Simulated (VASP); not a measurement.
A run of VASP 6.6.1 is set up as follows.

INCAR

```
SYSTEM = HfN
PREC = Accurate ; ENCUT = 520
EDIFF = 1E-6 ; ISMEAR = 0
SIGMA = 0.1 ; LREAL = .False.
LASPH = .True. ; NELM = 60
ALGO = Normal ; ISIF = 2
LWAVE = .False. ; LCHARG = .False.
GGA = PS ; NBANDS = 23
```

File KPOINTS:

```
Automatic mesh
0
Gamma
  16 16 12
  0 0 0
```

File POSCAR:

```
HfN
1.0
    2.3183939522      2.3183939522      0.0000000000
   -2.3183939522      2.3183939522      0.0000000000
    0.0000000000      0.0000000000      4.4578502689
Hf N
2 2
Direct
    0.0000000000      0.0000000000      0.0000000000
    0.5000000000      0.5000000000      0.5000000000
    0.5000000000      0.5000000000      0.0000000000
    0.0000000000      0.0000000000      0.5000000000
```

Potentials or basis: VASP PAW PBE potentials, release 64 (Hf_pv, N).

Command:

```bash
$ cat potpaw_PBE.64/Hf_pv/POTCAR potpaw_PBE.64/N/POTCAR > POTCAR
$ mpirun -np 1 vasp_std > vasp.out
```

Q: Predict the pressure.

A: -13.8 GPa.

Q: What does it give for the band gap on the k mesh?

A: Zero (bands 15 and 16 overlap by 6.57 eV).

Stress tensor (GPa, compression positive):
```
-19.61   0.00   0.00
  0.00 -19.61   0.00
  0.00   0.00  -2.17
```

Caveat: the cell differs from its parent crystal (biaxial strain in the a-b plane: +3.0 %, then relaxed in part); the stress differs along the axes, from -20 to -2 GPa; the PAW data sets were made with another functional, which shifts forces and pressure a little; spin-orbit coupling is left out, which moves the levels of the heavy elements.

Cost: the PBEsol single point behind this (4 atoms in its input) took 91 s on one MPI rank of Intel Xeon 6975P-C (Granite Rapids). The host was shared with other jobs, which can slow a run.
